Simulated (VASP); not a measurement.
# BaF2 (Fm-3m) in VASP: further runs

BaF2 is run at these levels: LDA, PBE; tasks: single point.

Everything below comes from runs of VASP 6.6.1. Logs are shortened: lines on timing, memory, paths and dates and some standing lists are left out, and cuts for length are marked.

### 1 The cell of the first run

The structure is cubic, space group Fm-3m (No. 225). The conventional cell has a = 6.005 Å, b = 6.005 Å, c = 6.005 Å, α = 90.00°, β = 90.00°, γ = 90.00°. Within 3.4 Å of Ba (site symmetry m-3m) lie 8 F at 2.60 Å. F (site symmetry -43m) has 4 Ba at 2.60 Å and 6 F at 3.00 Å within 3.4 Å.

### 2 Single point, LDA (functional LDA, strained)

The input, INCAR:

```
ALGO = Normal
EDIFF = 1E-6
ENCUT = 600
GGA = CA
GGA_COMPAT = False
ISIF = 2
ISMEAR = 0
LASPH = True
LCHARG = False
LREAL = False
LWAVE = False
NBANDS = 19
NELM = 120
PREC = Accurate
SIGMA = 0.02
```

The input, KPOINTS:

```
k-points
0
Gamma
  6 6 6
```

The input, POSCAR:

```
BaF2
1.0
    0.0000000000      3.0024604260      3.0024604260
    3.0024604260      0.0000000000      3.0024604260
    3.0024604260      3.0024604260      0.0000000000
Ba F
1 2
Direct
    0.0000000000      0.0000000000      0.0000000000
    0.2500000000      0.2500000000      0.2500000000
    0.7500000000      0.7500000000      0.7500000000
```

Potentials or basis: VASP PAW LDA potentials, release 64 (Ba_sv, F).

Started as:

```
cat potpaw_LDA.64/Ba_sv/POTCAR potpaw_LDA.64/F/POTCAR > POTCAR
mpirun -np 1 vasp_std > vasp.out
```

OUTCAR:

```text
EDIFF = 1E-6
   ENCUT = 600
   GGA = CA
   ISIF = 2
   ISMEAR = 0
   LASPH = True
   LREAL = False
   NELM = 120
   PREC = Accurate

 ion  position               nearest neighbor table
   1  0.000  0.000  0.000-   2 2.60   3 2.60   3 2.60   3 2.60   3 2.60   2 2.60   2 2.60   2 2.60

   2  0.250  0.250  0.250-   1 2.60   1 2.60   1 2.60   1 2.60
   3  0.750  0.750  0.750-   1 2.60   1 2.60   1 2.60   1 2.60

  LATTYP: Found a face centered cubic cell.
 ALAT       =     6.0049208520

  Lattice vectors:

 A1 = (   0.0000000000,   3.0024604260,   3.0024604260)
 A2 = (   3.0024604260,   0.0000000000,   3.0024604260)
 A3 = (   3.0024604260,   3.0024604260,   0.0000000000)

Analysis of symmetry for initial positions (statically):
=====================================================================
 Subroutine PRICEL returns:
 Original cell was already a primitive cell.

 Routine SETGRP: Setting up the symmetry group for a
 face centered cubic supercell.

 Subroutine GETGRP returns: Found 48 space group operations
 (whereof 48 operations were pure point group operations)
 out of a pool of 48 trial point group operations.

The static configuration has the point symmetry O_h .

Analysis of symmetry for dynamics (positions and initial velocities):
=====================================================================
 Subroutine PRICEL returns:
 Original cell was already a primitive cell.

 Routine SETGRP: Setting up the symmetry group for a
 face centered cubic supercell.

 Subroutine GETGRP returns: Found 48 space group operations
 (whereof 48 operations were pure point group operations)
 out of a pool of 48 trial point group operations.

The dynamic configuration has the point symmetry O_h .

 Subroutine INISYM returns: Found 48 space group operations
 (whereof 48 operations are pure point group operations),
 and found     1 'primitive' translations

----------------------------------------------------------------------------------------

                                     Primitive cell

  volume of cell :      54.1330

  direct lattice vectors                    reciprocal lattice vectors
     0.000000000  3.002460426  3.002460426    -0.166530088  0.166530088  0.166530088
     3.002460426  0.000000000  3.002460426     0.166530088 -0.166530088  0.166530088
     3.002460426  3.002460426  0.000000000     0.166530088  0.166530088 -0.166530088

  length of vectors
[... 73 lines left out ...]
   ENCUT  =  600.0 eV  44.10 Ry    6.64 a.u.   8.48  8.48  8.48*2*pi/ulx,y,z
   NELM   =    120;   NELMIN=  2; NELMDL= -5     # of ELM steps
   EDIFF  = 0.1E-05   stopping-criterion for ELM
   LREAL  =      F    real-space projection
   EDIFFG = 0.1E-04   stopping-criterion for IOM
   NSW    =      0    number of steps for IOM
   IBRION =     -1    ionic relax: 0-MD 1-quasi-New 2-CG
   NFREE  =      0    steps in history (QN), initial steepest desc. (CG)
   ISIF   =      2    stress and relaxation
   ISYM   =      2    0-nonsym 1-usesym 2-fastsym
   POTIM  = 0.5000    time-step for ionic-motion
   TEBEG  =    0.0;   TEEND  =   0.0 temperature during run
   PSTRESS=    0.0 pullay stress
   NELECT =      24.0000    total number of electrons
   NUPDOWN=      -1.0000    fix difference up-down
   EMIN   =  10.00;   EMAX   =-10.00  energy-range for DOS
   EFERMI =   0.00;   METHOD = LEGACY
   ISMEAR =     0;   SIGMA  =   0.02  broadening in eV -4-tet -1-fermi 0-gaus
   EFERMI_NEDOS =   21; number of points for ismear=-14 and -15
   IALGO  =     38    algorithm
   IMIX   =      4    mixing-type and parameters
     AMIX     =   0.40;   BMIX     =  1.00
     AMIX_MAG =   1.60;   BMIX_MAG =  1.00
  volume/ion in A,a.u.               =      18.04       121.77
  Fermi-wavevector in a.u.,A,eV,Ry     =   1.248316  2.358976 21.201869  1.558293
  Thomas-Fermi vector in A             =   2.382408
   LORBIT       =      0    0 simple, 1 ext, 2 COOP (PROOUT), +10 PAW based schemes
   GGA     = CA    functional components
   LHFCALC =     F    Hartree Fock is set to
   AEXX    =    0.0000 exact exchange contribution
   IVDW    =     0    specifies the selected vdW correction
   LEPSILON=     F    determine dielectric tensor
   LRPA    =     F    only Hartree local field effects (RPA)
 non-spin polarized calculation
 Gauss-broadening in eV      SIGMA  =   0.02
  energy-cutoff  :      600.00
  volume of cell :       54.13
 maximum number of plane-waves:      1821
 NGX is ok and might be reduce to    36
   NGX = 17   NGY = 17   NGZ = 17

 number of electron      23.9999997 magnetization

 Free energy of the ion-electron system (eV)
  ---------------------------------------------------
  ext. energy  EPLUGINS =         0.00000000
  ---------------------------------------------------
  free energy    TOTEN  =       -18.60369261 eV

  energy without entropy =      -18.60369261  energy(sigma->0) =      -18.60369261

 E-fermi :  -1.9597     XC(G=0):  -9.7809

 val. band max:       -2.0514898053   @ k =  -0.3333   0.1667   0.0000
 cond. band min:       4.7545205121   @ k =   0.0000   0.0000   0.0000
 fundamental gap:      6.8060103174
 Fermi energy:        -1.9596787348

 k-point     1 :       0.0000    0.0000    0.0000
  band No.  band energies     occupation
      1     -24.7876      2.00000
      2     -20.7024      2.00000
      3     -20.4951      2.00000
      4      -9.4725      2.00000
      5      -9.4725      2.00000
      6      -9.4725      2.00000
[... 329 lines left out ...]
      6      -9.4112      2.00000
[... 11 lines left out ...]
     18      13.1263      0.00000
     19      13.4563      0.00000

------------------------ aborting loop because EDIFF is reached ----------------------------------------

  FORCE on cell =-STRESS in cart. coord.  units (eV):
  Direction    XX          YY          ZZ          XY          YZ          ZX
  --------------------------------------------------------------------------------------
  -------------------------------------------------------------------------------------
  Total        1.0895333      1.0895333      1.0895333     -0.0000000      0.0000000      0.0000000
  in kB       32.2469914     32.2469914     32.2469914     -0.0000000      0.0000000      0.0000000
  external PRESSURE =      32.2469914 kB  Pullay stress =       0.0000000 kB

 VOLUME and BASIS-vectors are now :
 -----------------------------------------------------------------------------
  energy-cutoff  :      600.00
  volume of cell :       54.13
      direct lattice vectors                 reciprocal lattice vectors
     0.000000000  3.002460426  3.002460426    -0.166530088  0.166530088  0.166530088
     3.002460426  0.000000000  3.002460426     0.166530088 -0.166530088  0.166530088
     3.002460426  3.002460426  0.000000000     0.166530088  0.166530088 -0.166530088

 POSITION                                       TOTAL-FORCE (eV/Angst)
 -----------------------------------------------------------------------------------
      0.00000      0.00000      0.00000        -0.000000     -0.000000     -0.000000
      1.50123      1.50123      1.50123         0.000000      0.000000      0.000000
      4.50369      4.50369      4.50369        -0.000000     -0.000000     -0.000000
 -----------------------------------------------------------------------------------
    total drift:                                0.000000      0.000000      0.000000

  FREE ENERGIE OF THE ION-ELECTRON SYSTEM (eV)
  ---------------------------------------------------
  free  energy   TOTEN  =       -18.6036926130 eV

  energy  without entropy=      -18.6036926130  energy(sigma->0) =      -18.60369261
```

OSZICAR:

```text
N       E                     dE             d eps       ncg     rms          rms(c)
DAV:   1     0.158043082222E+03    0.15804E+03   -0.14084E+04   608   0.133E+03
DAV:   2    -0.124041204311E+02   -0.17045E+03   -0.16203E+03   773   0.283E+02
DAV:   3    -0.201459922854E+02   -0.77419E+01   -0.77124E+01   745   0.594E+01
DAV:   4    -0.203029739128E+02   -0.15698E+00   -0.15684E+00   734   0.820E+00
DAV:   5    -0.203077511135E+02   -0.47772E-02   -0.47770E-02   709   0.108E+00    0.896E+00
DAV:   6    -0.186824836505E+02    0.16253E+01   -0.65704E+00   626   0.212E+01    0.508E+00
DAV:   7    -0.186344591956E+02    0.48024E-01   -0.29800E-01   661   0.400E+00    0.258E+00
DAV:   8    -0.186027216562E+02    0.31738E-01   -0.53817E-02   667   0.222E+00    0.338E-01
DAV:   9    -0.186029313284E+02   -0.20967E-03   -0.90620E-03   729   0.627E-01    0.117E-01
DAV:  10    -0.186037246601E+02   -0.79333E-03   -0.12375E-03   628   0.254E-01    0.452E-02
DAV:  11    -0.186036928501E+02    0.31810E-04   -0.23343E-04   695   0.114E-01    0.230E-02
DAV:  12    -0.186036943336E+02   -0.14835E-05   -0.44628E-05   653   0.468E-02    0.821E-03
DAV:  13    -0.186036926128E+02    0.17208E-05   -0.64913E-06   695   0.181E-02    0.115E-03
DAV:  14    -0.186036926130E+02   -0.19008E-09   -0.13714E-07   331   0.329E-03
   1 F= -.18603693E+02 E0= -.18603693E+02  d E =-.111220E-11
```

Wall time 22 s (1 thread of Intel Xeon Platinum 8488C (Sapphire Rapids), shared host); peak memory 0.17 GiB.

Results:

| Property | Result |
| --- | --- |
| Free energy | -18.6037 eV |
| Pressure | 3.2 GPa |
| Band gap on the k mesh | 6.81 eV, indirect (least direct gap 6.93 eV) |

Caveat: the cell differs from its parent crystal (functional LDA, strained); spin-orbit coupling is left out, which moves the levels of the heavy elements.

[end of part 1 of 2]
